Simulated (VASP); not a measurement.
**MnO: single point with r2SCAN**

MnO:

```xyz
4
Lattice="1.5755 -0.9096 4.9966 0.0000 1.8192 4.9966 -1.5755 -0.9096 4.9966" Properties=species:S:1:pos:R:3 pbc="T T T"
Mn    1.5755    0.9096    2.4983
Mn    1.5755    0.9096    9.9931
O     0.0000    0.0000    3.7474
O     0.0000    0.0000   11.2423
```

* Program: VASP 6.6.1
* Task: single point
* Functional: r2SCAN
* Potentials or basis: VASP PAW PBE potentials, release 64 (Mn_pv, O)
* Cutoff: 660 eV
* k mesh: 8 × 8 × 8
* Occupations: gaussian, width 0.05 eV
* Spin: collinear spin, antiferromagnetic start
* Starting moments: [4.62, -4.62, 0.0, 0.0] μB
* Dipole correction: no
* Further INCAR settings: ALGO = Normal; EDIFF = 1e-06; NBANDS = 31

The pressure is -0.1 GPa. The band gap on the k mesh is 1.71 eV. The net moment is 0.00 μB per cell, the site moments are Mn +4.45, -4.45; O +0.00 μB and the valence electrons inside the program's atomic spheres are Mn 11.37; O 5.03.

Levels at points of the mesh, in eV from the valence-band top:
Spin up:
```tsv
k point	band 15	band 16	band 17	band 18	band 19	band 20	band 21	band 22	band 23	band 24
(0.00, 0.00, 0.00)	-2.25	-2.25	-1.91	-0.64	-0.64	1.71	3.44	3.44	3.47	4.87
(0.50, 0.00, 0.00)	-2.36	-1.66	-1.38	-0.28	-0.11	2.43	4.13	4.28	4.69	4.83
(0.50, 0.50, 0.00)	-2.79	-1.66	-1.46	-0.32	-0.18	2.75	4.21	4.30	5.07	5.07
(0.50, 0.50, 0.50)	-2.21	-2.21	-1.84	0.00	0.00	2.87	3.34	3.34	4.02	4.60
```
Spin down:
```tsv
k point	band 15	band 16	band 17	band 18	band 19	band 20	band 21	band 22	band 23	band 24
(0.00, 0.00, 0.00)	-2.25	-2.25	-1.91	-0.64	-0.64	1.71	3.44	3.44	3.47	4.87
(0.50, 0.00, 0.00)	-2.36	-1.66	-1.38	-0.28	-0.11	2.43	4.13	4.28	4.69	4.83
(0.50, 0.50, 0.00)	-2.79	-1.66	-1.46	-0.32	-0.18	2.75	4.21	4.30	5.07	5.07
(0.50, 0.50, 0.50)	-2.21	-2.21	-1.84	0.00	0.00	2.87	3.34	3.34	4.02	4.60
```

It took 53 min on 1 thread of Oxide Virtual Turin-like Processor, with other jobs on the host, peak memory 0.52 GiB.

Caveat: the PAW data sets were made with another functional, which shifts forces and pressure a little. A k mesh can miss the band edges.
